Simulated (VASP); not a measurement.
# MnI (P6_3mc) in VASP: single point with PBE

Aim: the single point of MnI with PBE.

All numbers are computed with VASP 6.6.1; they aren't measurements. Logs are shortened: lines on timing, memory, paths and dates and some standing lists are left out, and cuts for length are marked.

### Step 1. The cell of the first run

Symmetry: P6_3mc, No. 186, hexagonal system. Conventional cell: a = 4.449 Å, b = 4.449 Å, c = 7.125 Å, α = 90.00°, β = 90.00°, γ = 120.00°. Within 3.6 Å of Mn (site symmetry 3m) lie 4 I at 2.70 to 2.72 Å. I (site symmetry 3m) has 4 Mn at 2.70 to 2.72 Å within 3.6 Å.

### Step 2. Single point, PBE, collinear spin, ferromagnetic start

The input, INCAR:

```
ALGO = Normal
EDIFF = 1E-6
ENCUT = 500
GGA = PE
GGA_COMPAT = False
ISIF = 2
ISMEAR = 0
ISPIN = 2
LASPH = True
LCHARG = True
LELF = True
LMAXMIX = 4
LORBIT = 11
LREAL = False
LVHAR = True
LWAVE = False
MAGMOM = 4 4 0 0
NBANDS = 32
NELM = 200
PREC = Accurate
SIGMA = 0.1
```

The input, KPOINTS:

```
k-points
0
Gamma
  6 6 4
```

The input, POSCAR:

```
MnI
1.0
    4.4491413640      0.0000000000      0.0000000000
   -2.2245706819      3.8530694462      0.0000000000
    0.0000000000      0.0000000000      7.1251464646
Mn I
2 2
Direct
    0.3333333333      0.6666666667      0.0000000000
    0.6666666667      0.3333333333      0.5000000000
    0.3333333333      0.6666666667      0.3821000000
    0.6666666667      0.3333333333      0.8821000000
```

Potentials or basis: VASP PAW PBE potentials, release 64 (Mn_pv, I).

On the command line:

```
$ cat potpaw_PBE.64/Mn_pv/POTCAR potpaw_PBE.64/I/POTCAR > POTCAR
$ mpirun -np 1 vasp_std > vasp.out
```

OUTCAR:

```text
EDIFF = 1E-6
   ENCUT = 500
   GGA = PE
   ISIF = 2
   ISMEAR = 0
   ISPIN = 2
   LASPH = True
   LORBIT = 11
   LREAL = False
   NELM = 200
   PREC = Accurate

 ion  position               nearest neighbor table
   1  0.333  0.667  0.000-   4 2.70   4 2.70   4 2.70   3 2.72
   2  0.667  0.333  0.500-   3 2.70   3 2.70   3 2.70   4 2.72
   3  0.333  0.667  0.382-   2 2.70   2 2.70   2 2.70   1 2.72
   4  0.667  0.333  0.882-   1 2.70   1 2.70   1 2.70   2 2.72

  LATTYP: Found a hexagonal cell.
 ALAT       =     4.4491413640
 C/A-ratio  =     1.6014655147

  Lattice vectors:

 A1 = (   4.4491413640,   0.0000000000,   0.0000000000)
 A2 = (  -2.2245706819,   3.8530694462,   0.0000000000)
 A3 = (   0.0000000000,   0.0000000000,   7.1251464646)

Analysis of symmetry for initial positions (statically):
=====================================================================
 Subroutine PRICEL returns:
 Original cell was already a primitive cell.

 Routine SETGRP: Setting up the symmetry group for a
 hexagonal supercell.

 Subroutine GETGRP returns: Found 12 space group operations
 (whereof  6 operations were pure point group operations)
 out of a pool of 24 trial point group operations.

The static configuration has the point symmetry C_3v.
 The point group associated with its full space group is C_6v.

Analysis of symmetry for dynamics (positions and initial velocities):
=====================================================================
 Subroutine PRICEL returns:
 Original cell was already a primitive cell.

 Routine SETGRP: Setting up the symmetry group for a
 hexagonal supercell.

 Subroutine GETGRP returns: Found 12 space group operations
 (whereof  6 operations were pure point group operations)
 out of a pool of 24 trial point group operations.

The dynamic configuration has the point symmetry C_3v.
 The point group associated with its full space group is C_6v.

Analysis of structural, dynamic, and magnetic symmetry:
=====================================================================
 Subroutine PRICEL returns:
 Original cell was already a primitive cell.

 Routine SETGRP: Setting up the symmetry group for a
 hexagonal supercell.

 Subroutine GETGRP returns: Found 12 space group operations
 (whereof  6 operations were pure point group operations)
 out of a pool of 24 trial point group operations.

The overall configuration has the point symmetry C_3v.
 The point group associated with its full space group is C_6v.

 Subroutine INISYM returns: Found 12 space group operations
 (whereof  6 operations are pure point group operations),
 and found     1 'primitive' translations

----------------------------------------------------------------------------------------

                                     Primitive cell

  volume of cell :     122.1453

  direct lattice vectors                    reciprocal lattice vectors
     4.449141364  0.000000000  0.000000000     0.224762469  0.129766672  0.000000000
    -2.224570682  3.853069446  0.000000000     0.000000000  0.259533345  0.000000000
     0.000000000  0.000000000  7.125146465     0.000000000  0.000000000  0.140347992

  length of vectors
     4.449141364  4.449141364  7.125146465     0.259533345  0.259533345  0.140347992

  position of ions in fractional coordinates (direct lattice)
     0.333333333  0.666666667  0.000000000
     0.666666667  0.333333333  0.500000000
     0.333333333  0.666666667  0.382100000
     0.666666667  0.333333333  0.882100000

  ion indices of the primitive-cell ions
   primitive index   ion index
                 1           1
                 2           2
                 3           3
                 4           4

----------------------------------------------------------------------------------------

 KPOINTS: k-points

Automatic generation of k-mesh.
 Grid dimensions read from file:
 generate k-points for:    6    6    4

 Generating k-lattice:

  Cartesian coordinates                     Fractional coordinates (reciprocal lattice)
     0.037460412  0.021627779  0.000000000     0.166666667  0.000000000  0.000000000
     0.000000000  0.043255557  0.000000000     0.000000000  0.166666667  0.000000000
     0.000000000  0.000000000  0.035086998     0.000000000  0.000000000  0.250000000

  Length of vectors
     0.043255557  0.043255557  0.035086998

  Shift w.r.t. Gamma in fractional coordinates (k-lattice)
     0.000000000  0.000000000  0.000000000

 Subroutine IBZKPT returns following result:
 ===========================================

 Found     21 irreducible k-points:

 Following reciprocal coordinates:
            Coordinates               Weight
  0.000000  0.000000  0.000000      1.000000
  0.166667 -0.000000  0.000000      6.000000
  0.333333  0.000000  0.000000      6.000000
  0.500000  0.000000  0.000000      3.000000
  0.166667  0.166667  0.000000      6.000000
  0.333333  0.166667  0.000000     12.000000
[... 13 lines left out ...]
  0.333333  0.166667  0.500000     12.000000
  0.333333  0.333333  0.500000      2.000000
   k-points           NKPTS =     21   k-points in BZ     NKDIM =     21   number of bands    NBANDS=     32
   number of dos      NEDOS =    301   number of ions     NIONS =      4
   total plane-waves  NPLWV =  55296
   dimension x,y,z NGX =    32 NGY =   32 NGZ =   54
   dimension x,y,z NGXF=    64 NGYF=   64 NGZF=  108
   ions per type =               2   2
   NGX,Y,Z   is equivalent  to a cutoff of  11.96, 11.96, 12.60 a.u.
   NGXF,Y,Z  is equivalent  to a cutoff of  23.91, 23.91, 25.20 a.u.
 SYSTEM =  unknown system
   PREC   = accura    normal or accurate (medium, high low for compatibility)
   ISTART =      0    job   : 0-new  1-cont  2-samecut
   ICHARG =      2    charge: 1-file 2-atom 10-const
   ISPIN  =      2    spin polarized calculation?
   LNONCOLLINEAR =      F non collinear calculations
   LSORBIT =      F    spin-orbit coupling
   LASPH  =      T    aspherical Exc in radial PAW
   ENCUT  =  500.0 eV  36.75 Ry    6.06 a.u.   8.11  8.11 12.99*2*pi/ulx,y,z
   NELM   =    200;   NELMIN=  2; NELMDL= -5     # of ELM steps
   EDIFF  = 0.1E-05   stopping-criterion for ELM
   LREAL  =      F    real-space projection
   EDIFFG = 0.1E-04   stopping-criterion for IOM
   NSW    =      0    number of steps for IOM
   IBRION =     -1    ionic relax: 0-MD 1-quasi-New 2-CG
   NFREE  =      0    steps in history (QN), initial steepest desc. (CG)
   ISIF   =      2    stress and relaxation
   ISYM   =      2    0-nonsym 1-usesym 2-fastsym
   POTIM  = 0.5000    time-step for ionic-motion
   TEBEG  =    0.0;   TEEND  =   0.0 temperature during run
   PSTRESS=    0.0 pullay stress
   NELECT =      40.0000    total number of electrons
   NUPDOWN=      -1.0000    fix difference up-down
   EMIN   =  10.00;   EMAX   =-10.00  energy-range for DOS
   EFERMI =   0.00;   METHOD = LEGACY
   ISMEAR =     0;   SIGMA  =   0.10  broadening in eV -4-tet -1-fermi 0-gaus
   EFERMI_NEDOS =   21; number of points for ismear=-14 and -15
   IALGO  =     38    algorithm
   IMIX   =      4    mixing-type and parameters
     AMIX     =   0.40;   BMIX     =  1.00
     AMIX_MAG =   1.60;   BMIX_MAG =  1.00
  volume/ion in A,a.u.               =      30.54       206.07
  Fermi-wavevector in a.u.,A,eV,Ry     =   1.128416  2.132397 17.324605  1.273323
  Thomas-Fermi vector in A             =   2.265106
   LORBIT       =     11    0 simple, 1 ext, 2 COOP (PROOUT), +10 PAW based schemes
   GGA     = PE    functional components
   LHFCALC =     F    Hartree Fock is set to
   AEXX    =    0.0000 exact exchange contribution
   IVDW    =     0    specifies the selected vdW correction
   LEPSILON=     F    determine dielectric tensor
   LRPA    =     F    only Hartree local field effects (RPA)
 spin polarized calculation
 Gauss-broadening in eV      SIGMA  =   0.10
  energy-cutoff  :      500.00
  volume of cell :      122.15
 maximum number of plane-waves:      3120
   NGX = 17   NGY = 17   NGZ = 25

 number of electron      40.0000009 magnetization       8.0154090

 Free energy of the ion-electron system (eV)
  ---------------------------------------------------
  ext. energy  EPLUGINS =         0.00000000
  ---------------------------------------------------
  free energy    TOTEN  =       -19.41080656 eV

  energy without entropy =      -19.38867660  energy(sigma->0) =      -19.39974158

 E-fermi :   5.8009     XC(G=0):  -8.8274

 val. band max:        5.7988424668   @ k =   0.5000   0.0000   0.2500
 cond. band min:       5.8123102813   @ k =   0.3333   0.1667   0.2500
 fundamental gap:      0.0134678145
 Fermi energy:         5.8008992629

 spin component 1

 k-point     1 :       0.0000    0.0000    0.0000
  band No.  band energies     occupation
      1     -44.3838      1.00000
      2     -44.3827      1.00000
      3     -44.3603      1.00000
      4     -44.3603      1.00000
      5     -44.3601      1.00000
      6     -44.3601      1.00000
[... 724 lines left out ...]
     31      11.7199      0.00000
     32      11.7199      0.00000
 Fermi energy:         5.8008992629

 spin component 2

 k-point     1 :       0.0000    0.0000    0.0000
  band No.  band energies     occupation
      1     -40.4968      1.00000
      2     -40.4951      1.00000
      3     -40.4949      1.00000
      4     -40.4949      1.00000
      5     -40.4946      1.00000
      6     -40.4946      1.00000
[... 724 lines left out ...]
     31      12.2135      0.00000
     32      12.2135      0.00000

------------------------ aborting loop because EDIFF is reached ----------------------------------------

  FORCE on cell =-STRESS in cart. coord.  units (eV):
  Direction    XX          YY          ZZ          XY          YZ          ZX
  --------------------------------------------------------------------------------------
  -------------------------------------------------------------------------------------
  Total       -0.1745457     -0.1745457      0.3004265     -0.0000000      0.0000000      0.0000000
  in kB       -2.2895113     -2.2895113      3.9406869     -0.0000000      0.0000000      0.0000000
  external PRESSURE =      -0.2127786 kB  Pullay stress =       0.0000000 kB

 VOLUME and BASIS-vectors are now :
 -----------------------------------------------------------------------------
  energy-cutoff  :      500.00
  volume of cell :      122.15
      direct lattice vectors                 reciprocal lattice vectors
     4.449141364  0.000000000  0.000000000     0.224762469  0.129766672  0.000000000
    -2.224570682  3.853069446  0.000000000     0.000000000  0.259533345  0.000000000
     0.000000000  0.000000000  7.125146465     0.000000000  0.000000000  0.140347992

 POSITION                                       TOTAL-FORCE (eV/Angst)
 -----------------------------------------------------------------------------------
     -0.00000      2.56871      0.00000        -0.000000      0.000000      0.145566
      2.22457      1.28436      3.56257         0.000000     -0.000000      0.145566
     -0.00000      2.56871      2.72252         0.000000     -0.000000     -0.145566
      2.22457      1.28436      6.28509        -0.000000      0.000000     -0.145566
 -----------------------------------------------------------------------------------
    total drift:                                0.000000      0.000001      0.000908

  FREE ENERGIE OF THE ION-ELECTRON SYSTEM (eV)
  ---------------------------------------------------
  free  energy   TOTEN  =       -19.4108065607 eV

  energy  without entropy=      -19.3886766017  energy(sigma->0) =      -19.39974158

 total charge

# of ion       s       p       d       tot
------------------------------------------
    1        0.212   6.140   5.160  11.512
    2        0.212   6.140   5.160  11.512
    3        1.490   2.769   0.073   4.332
    4        1.490   2.769   0.073   4.332
--------------------------------------------------
tot          3.402  17.820  10.466  31.688

 magnetization (x)

# of ion       s       p       d       tot
------------------------------------------
    1        0.031   0.033   3.670   3.734
    2        0.031   0.033   3.670   3.734
    3        0.007   0.013  -0.001   0.018
    4        0.007   0.013  -0.001   0.018
--------------------------------------------------
tot          0.076   0.091   7.338   7.505
```

Run time: 94 s. Hardware: 1 thread of Intel Xeon (Emerald Rapids), shared host; peak memory 0.33 GiB.

Results:

| Property | Result |
| --- | --- |
| Free energy | -19.4108 eV |
| Pressure | 0.0 GPa |
| Largest force | 0.146 eV/Å |
| Band gap on the k mesh | zero (filled and empty bands overlap) |
| Net moment | 8.02 μB per cell |
| Site moments | Mn +3.73; I +0.02 μB |
| Valence electrons inside the program's atomic spheres | Mn 11.51; I 4.33 |

Forces on the atoms (eV/Å):
```
Mn   0.000  0.000  0.146
Mn   0.000  0.000  0.146
I    0.000  0.000 -0.146
I    0.000  0.000 -0.146
```

Stress tensor (GPa, compression positive):
```
-0.23  0.00  0.00
 0.00 -0.23  0.00
 0.00  0.00  0.39
```

Caveat: spin-orbit coupling is left out, which moves the levels of the heavy elements; semilocal functionals often make such compounds metallic where correlation or magnetic order opens a gap, which also shifts bond lengths.
